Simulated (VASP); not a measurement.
# SnO2 (Pm) in VASP: single point with r2SCAN

Aim: the single point of SnO2 with r2SCAN.

Program: VASP 6.6.1. These are calculated values, not measurements. Logs are shortened: lines on timing, memory, paths and dates and some standing lists are left out, and cuts for length are marked.

## (1) The cell of the first run

Symmetry: Pm, No. 6, monoclinic system. Conventional cell: a = 4.760 Å, b = 3.201 Å, c = 4.760 Å, α = 90.00°, β = 90.00°, γ = 90.00°. Within 2.6 Å of Sn (site symmetry m) lie 6 O at 1.99 to 2.13 Å. Within 2.7 Å of Sn (site symmetry m) lie 6 O at 2.06 to 2.07 Å. O (site symmetry m) has 3 Sn at 2.07 to 2.13 Å and 1 O at 2.61 Å within 2.7 Å. Within 2.7 Å of O (site symmetry m) lie 3 Sn at 2.06 to 2.11 Å and 1 O at 2.61 Å. O (site symmetry m) has 3 Sn at 1.99 to 2.07 Å and 1 O at 2.61 Å within 2.7 Å. Within 2.7 Å of O (site symmetry m) lie 3 Sn at 2.02 to 2.06 Å and 1 O at 2.61 Å.

## (2) Single point, r2SCAN (atom 1 (Sn) moved by (-0.100, +0.000) A along x and z)

Input file POSCAR:

```
SnO2
1.0
    4.7602164758      0.0000000000      0.0000000000
    0.0000000000      4.7602164758      0.0000000000
    0.0000000000      0.0000000000      3.2005650987
Sn O
2 4
Direct
   -0.0210074480      0.0000000000      0.0000000000
    0.5000000000      0.5000000000      0.5000000000
    0.3058934984      0.3058934984      0.0000000000
    0.1941065016      0.8058934984      0.5000000000
    0.6941065016      0.6941065016      0.0000000000
    0.8058934984      0.1941065016      0.5000000000
```

Input file INCAR.step1:

```
SYSTEM = SnO2
ALGO     = Normal         ! electronic algorithm
EDIFF    = 1E-4           ! SCF threshold, eV
ENCUT    = 520            ! plane-wave cutoff, eV
GGA      = PE             ! functional
ISMEAR   = 0              ! smearing method
LASPH    = .True.         ! aspherical terms in the spheres
LCHARG   = .False.        ! write CHGCAR
LREAL    = .False.        ! projectors in reciprocal space
LWAVE    = .True.         ! write WAVECAR
NBANDS   = 35             ! bands
NELM     = 60             ! most SCF steps
PREC     = Accurate       ! precision mode
SIGMA    = 0.05           ! smearing width, eV
```

Input file INCAR.step2:

```
SYSTEM = SnO2
ALGO     = Normal         ! electronic algorithm
EDIFF    = 1E-6           ! SCF threshold, eV
ENCUT    = 520            ! plane-wave cutoff, eV
ISIF     = 2              ! what is computed and relaxed
ISMEAR   = 0              ! smearing method
ISTART   = 1            
LASPH    = .True.         ! aspherical terms in the spheres
LCHARG   = .False.        ! write CHGCAR
LMIXTAU  = .True.       
LREAL    = .False.        ! projectors in reciprocal space
LWAVE    = .False.        ! write WAVECAR
METAGGA  = R2SCAN         ! meta-GGA
NBANDS   = 35             ! bands
NELM     = 60             ! most SCF steps
PREC     = Accurate       ! precision mode
SIGMA    = 0.05           ! smearing width, eV
```

Input file KPOINTS:

```
k-points
0
Gamma
  6 6 8
  0 0 0
```

Potentials or basis: VASP PAW PBE potentials, release 64 (Sn_d, O).

The run is started by

```sh
cat potpaw_PBE.64/Sn_d/POTCAR potpaw_PBE.64/O/POTCAR > POTCAR
cp INCAR.step1 INCAR
mpirun -np 1 vasp_std > vasp.out
cp INCAR.step2 INCAR
mpirun -np 1 vasp_std > vasp.out
```

OUTCAR:

```text
SYSTEM = SnO2
   EDIFF = 1E-6
   ENCUT = 520
   ISIF = 2
   ISMEAR = 0
   ISTART = 1
   LASPH = .True.
   LREAL = .False.
   METAGGA = R2SCAN
   NELM = 60
   PREC = Accurate

 ion  position               nearest neighbor table
   1  0.979  0.000  0.000-   5 1.99   6 2.02   6 2.02   4 2.11   4 2.11   3 2.13   2 3.66   2 3.66
                             2 3.66   2 3.66
   2  0.500  0.500  0.500-   4 2.06   6 2.06   5 2.07   3 2.07   3 2.07   5 2.07   1 3.66   1 3.66
                             1 3.66   1 3.66
   3  0.306  0.306  0.000-   2 2.07   2 2.07   1 2.13
   4  0.194  0.806  0.500-   2 2.06   1 2.11   1 2.11
   5  0.694  0.694  0.000-   1 1.99   2 2.07   2 2.07
   6  0.806  0.194  0.500-   1 2.02   1 2.02   2 2.06

  LATTYP: Found a simple tetragonal cell.
 ALAT       =     4.7602164758
 C/A-ratio  =     0.6723570483

  Lattice vectors:

 A1 = (   4.7602164758,   0.0000000000,   0.0000000000)
 A2 = (   0.0000000000,   4.7602164758,   0.0000000000)
 A3 = (   0.0000000000,   0.0000000000,   3.2005650987)

Analysis of symmetry for initial positions (statically):
=====================================================================
 Subroutine PRICEL returns:
 Original cell was already a primitive cell.

 Routine SETGRP: Setting up the symmetry group for a
 simple tetragonal supercell.

 Subroutine GETGRP returns: Found  2 space group operations
 (whereof  2 operations were pure point group operations)
 out of a pool of 16 trial point group operations.

The static configuration has the point symmetry C_1h.

Analysis of symmetry for dynamics (positions and initial velocities):
=====================================================================
 Subroutine PRICEL returns:
 Original cell was already a primitive cell.

 Routine SETGRP: Setting up the symmetry group for a
 simple tetragonal supercell.

 Subroutine GETGRP returns: Found  2 space group operations
 (whereof  2 operations were pure point group operations)
 out of a pool of 16 trial point group operations.

The dynamic configuration has the point symmetry C_1h.

 Subroutine INISYM returns: Found  2 space group operations
 (whereof  2 operations are pure point group operations),
 and found     1 'primitive' translations

----------------------------------------------------------------------------------------

                                     Primitive cell

  volume of cell :      72.5237

  direct lattice vectors                    reciprocal lattice vectors
     4.760216476  0.000000000  0.000000000     0.210074480  0.000000000  0.000000000
     0.000000000  4.760216476  0.000000000     0.000000000  0.210074480  0.000000000
     0.000000000  0.000000000  3.200565099     0.000000000  0.000000000  0.312444824

  length of vectors
     4.760216476  4.760216476  3.200565099     0.210074480  0.210074480  0.312444824

  position of ions in fractional coordinates (direct lattice)
     0.978992552  0.000000000  0.000000000
     0.500000000  0.500000000  0.500000000
     0.305893498  0.305893498  0.000000000
     0.194106502  0.805893498  0.500000000
     0.694106502  0.694106502  0.000000000
     0.805893498  0.194106502  0.500000000

  ion indices of the primitive-cell ions
   primitive index   ion index
                 1           1
                 2           2
                 3           3
                 4           4
                 5           5
                 6           6

----------------------------------------------------------------------------------------

 KPOINTS: k-points

Automatic generation of k-mesh.
 Grid dimensions read from file:
 generate k-points for:    6    6    8

 Generating k-lattice:

  Cartesian coordinates                     Fractional coordinates (reciprocal lattice)
     0.035012413  0.000000000  0.000000000     0.166666667  0.000000000  0.000000000
     0.000000000  0.035012413  0.000000000     0.000000000  0.166666667  0.000000000
     0.000000000  0.000000000  0.039055603     0.000000000  0.000000000  0.125000000

  Length of vectors
     0.035012413  0.035012413  0.039055603

  Shift w.r.t. Gamma in fractional coordinates (k-lattice)
     0.000000000  0.000000000  0.000000000

 Subroutine IBZKPT returns following result:
 ===========================================

 Found    100 irreducible k-points:

 Following reciprocal coordinates:
            Coordinates               Weight
  0.000000  0.000000  0.000000      1.000000
  0.166667  0.000000  0.000000      2.000000
  0.000000  0.166667  0.000000      2.000000
  0.333333  0.000000  0.000000      2.000000
  0.000000  0.333333  0.000000      2.000000
  0.500000  0.000000  0.000000      1.000000
[... 16 lines left out ...]
  0.000000  0.166667  0.125000      4.000000
  0.333333  0.000000  0.125000      4.000000
 [... further k-points ...]
   k-points           NKPTS =    100   k-points in BZ     NKDIM =    100   number of bands    NBANDS=     35
   number of dos      NEDOS =    301   number of ions     NIONS =      6
   total plane-waves  NPLWV =  31104
   dimension x,y,z NGX =    36 NGY =   36 NGZ =   24
   dimension x,y,z NGXF=    72 NGYF=   72 NGZF=   48
   ions per type =               2   4
   NGX,Y,Z   is equivalent  to a cutoff of  12.57, 12.57, 12.47 a.u.
   NGXF,Y,Z  is equivalent  to a cutoff of  25.15, 25.15, 24.93 a.u.
 SYSTEM =  SnO2
   PREC   = accura    normal or accurate (medium, high low for compatibility)
   ISTART =      1    job   : 0-new  1-cont  2-samecut
   ICHARG =      0    charge: 1-file 2-atom 10-const
   ISPIN  =      1    spin polarized calculation?
   LNONCOLLINEAR =      F non collinear calculations
   LSORBIT =      F    spin-orbit coupling
   LASPH  =      T    aspherical Exc in radial PAW
   ENCUT  =  520.0 eV  38.22 Ry    6.18 a.u.   8.85  8.85  5.95*2*pi/ulx,y,z
   NELM   =     60;   NELMIN=  2; NELMDL=  0     # of ELM steps
   EDIFF  = 0.1E-05   stopping-criterion for ELM
   LREAL  =      F    real-space projection
   EDIFFG = 0.1E-04   stopping-criterion for IOM
   NSW    =      0    number of steps for IOM
   IBRION =     -1    ionic relax: 0-MD 1-quasi-New 2-CG
   NFREE  =      0    steps in history (QN), initial steepest desc. (CG)
   ISIF   =      2    stress and relaxation
   ISYM   =      2    0-nonsym 1-usesym 2-fastsym
   POTIM  = 0.5000    time-step for ionic-motion
   TEBEG  =    0.0;   TEEND  =   0.0 temperature during run
   PSTRESS=    0.0 pullay stress
   NELECT =      52.0000    total number of electrons
   NUPDOWN=      -1.0000    fix difference up-down
   EMIN   =  10.00;   EMAX   =-10.00  energy-range for DOS
   EFERMI =   0.00;   METHOD = LEGACY
   ISMEAR =     0;   SIGMA  =   0.05  broadening in eV -4-tet -1-fermi 0-gaus
   EFERMI_NEDOS =   21; number of points for ismear=-14 and -15
   IALGO  =     38    algorithm
   IMIX   =      4    mixing-type and parameters
     AMIX     =   0.40;   BMIX     =  1.00
     AMIX_MAG =   1.60;   BMIX_MAG =  1.00
  volume/ion in A,a.u.               =      12.09        81.57
  Fermi-wavevector in a.u.,A,eV,Ry     =   1.465264  2.768948 29.211695  2.146999
  Thomas-Fermi vector in A             =   2.581142
   LORBIT       =      0    0 simple, 1 ext, 2 COOP (PROOUT), +10 PAW based schemes
   METAGGA = R2SCAN    functional components
   LHFCALC =     F    Hartree Fock is set to
   AEXX    =    0.0000 exact exchange contribution
   IVDW    =     0    specifies the selected vdW correction
   LEPSILON=     F    determine dielectric tensor
   LRPA    =     F    only Hartree local field effects (RPA)
 non-spin polarized calculation
 Gauss-broadening in eV      SIGMA  =   0.05
  energy-cutoff  :      520.00
  volume of cell :       72.52
 maximum number of plane-waves:      1992
   NGX = 17   NGY = 17   NGZ = 11

 number of electron      51.9999993 magnetization

 Free energy of the ion-electron system (eV)
  ---------------------------------------------------
  ext. energy  EPLUGINS =         0.00000000
  ---------------------------------------------------
  free energy    TOTEN  =       -84.50434993 eV

  energy without entropy =      -84.50434993  energy(sigma->0) =      -84.50434993

 E-fermi :   5.8679     XC(G=0): -11.9685

 val. band max:        5.6579987416   @ k =   0.0000   0.0000   0.0000
 cond. band min:       7.3380260507   @ k =   0.0000   0.0000   0.0000
 fundamental gap:      1.6800273091
 Fermi energy:         5.8679201398

 k-point     1 :       0.0000    0.0000    0.0000
  band No.  band energies     occupation
      1     -16.2326      2.00000
      2     -15.3029      2.00000
      3     -14.9914      2.00000
      4     -14.9715      2.00000
      5     -14.9693      2.00000
      6     -14.9339      2.00000
[... 27 lines left out ...]
     34      18.6639      0.00000
     35      19.0153      0.00000

 k-point     2 :       0.1667    0.0000    0.0000
  band No.  band energies     occupation
      1     -16.1899      2.00000
      2     -15.3534      2.00000
      3     -14.9985      2.00000
      4     -14.9899      2.00000
      5     -14.9675      2.00000
      6     -14.9481      2.00000
[... 27 lines left out ...]
     34      18.5792      0.00000
     35      19.0007      0.00000

 k-point     3 :       0.0000    0.1667    0.0000
  band No.  band energies     occupation
      1     -16.1866      2.00000
      2     -15.3740      2.00000
      3     -14.9899      2.00000
      4     -14.9883      2.00000
      5     -14.9676      2.00000
      6     -14.9481      2.00000
[... 27 lines left out ...]
     34      18.6389      0.00000
     35      18.9422      0.00000
[... 723 lines left out ...]
 k-point    23 :       0.0000    0.1667    0.1250
  band No.  band energies     occupation
      1     -16.1213      2.00000
      2     -15.3654      2.00000
      3     -15.1825      2.00000
      4     -15.1085      2.00000
      5     -14.9306      2.00000
      6     -14.9090      2.00000
[... 27 lines left out ...]
     34      18.6096      0.00000
     35      18.7978      0.00000

 k-point    24 :       0.3333    0.0000    0.1250
  band No.  band energies     occupation
      1     -16.0256      2.00000
      2     -15.5014      2.00000
      3     -15.2376      2.00000
      4     -15.1045      2.00000
      5     -14.9187      2.00000
      6     -14.8917      2.00000
[... 27 lines left out ...]
     34      18.6933      0.00000
     35      18.8896      0.00000

 [... further k-points ...]
[... 5 lines left out ...]
  --------------------------------------------------------------------------------------
  -------------------------------------------------------------------------------------
  Total        0.4007949      0.9521688      0.9786179      0.3025986      0.0000000      0.0000000
  in kB        8.8542686     21.0350948     21.6194007      6.6849391      0.0000000      0.0000000
  external PRESSURE =      17.1695880 kB  Pullay stress =       0.0000000 kB

 VOLUME and BASIS-vectors are now :
 -----------------------------------------------------------------------------
  energy-cutoff  :      520.00
  volume of cell :       72.52
      direct lattice vectors                 reciprocal lattice vectors
     4.760216476  0.000000000  0.000000000     0.210074480  0.000000000  0.000000000
     0.000000000  4.760216476  0.000000000     0.000000000  0.210074480  0.000000000
     0.000000000  0.000000000  3.200565099     0.000000000  0.000000000  0.312444824

 POSITION                                       TOTAL-FORCE (eV/Angst)
 -----------------------------------------------------------------------------------
      4.66022      0.00000      0.00000         2.501535     -0.027779      0.000000
      2.38011      2.38011      1.60028        -0.963813     -0.000234      0.000000
      1.45612      1.45612      0.00000        -0.205359     -0.289164      0.000000
      0.92399      3.83623      1.60028        -0.454612      0.330572      0.000000
      3.30410      3.30410      0.00000        -0.368887     -0.471883      0.000000
      3.83623      0.92399      1.60028        -0.508863      0.458487      0.000000
 -----------------------------------------------------------------------------------
    total drift:                                0.000202      0.000243      0.000000

  FREE ENERGIE OF THE ION-ELECTRON SYSTEM (eV)
  ---------------------------------------------------
  free  energy   TOTEN  =       -84.5043499325 eV

  energy  without entropy=      -84.5043499325  energy(sigma->0) =      -84.50434993
```

It took 11 min on 1 thread of Intel Xeon 8481C, shared host; peak memory 0.32 GiB.

Results:

* Free energy: -84.5043 eV
* Pressure: 1.7 GPa
* Largest force: 2.502 eV/Å
* Band gap on the k mesh: 1.68 eV

Forces on the atoms (eV/Å):
```
Sn   2.502 -0.028  0.000
Sn  -0.964  0.000  0.000
O   -0.205 -0.289  0.000
O   -0.455  0.331  0.000
O   -0.369 -0.472  0.000
O   -0.509  0.458  0.000
```

Stress tensor (GPa, compression positive):
```
0.89 0.67 0.00
0.67 2.10 0.00
0.00 0.00 2.16
```

Caveat: the cell differs from its parent crystal (atom 1 (Sn) moved by (-0.100, +0.000) A along x and z); the PAW data sets were made with another functional, which shifts forces and pressure a little; spin-orbit coupling is left out, which moves the levels of the heavy elements.
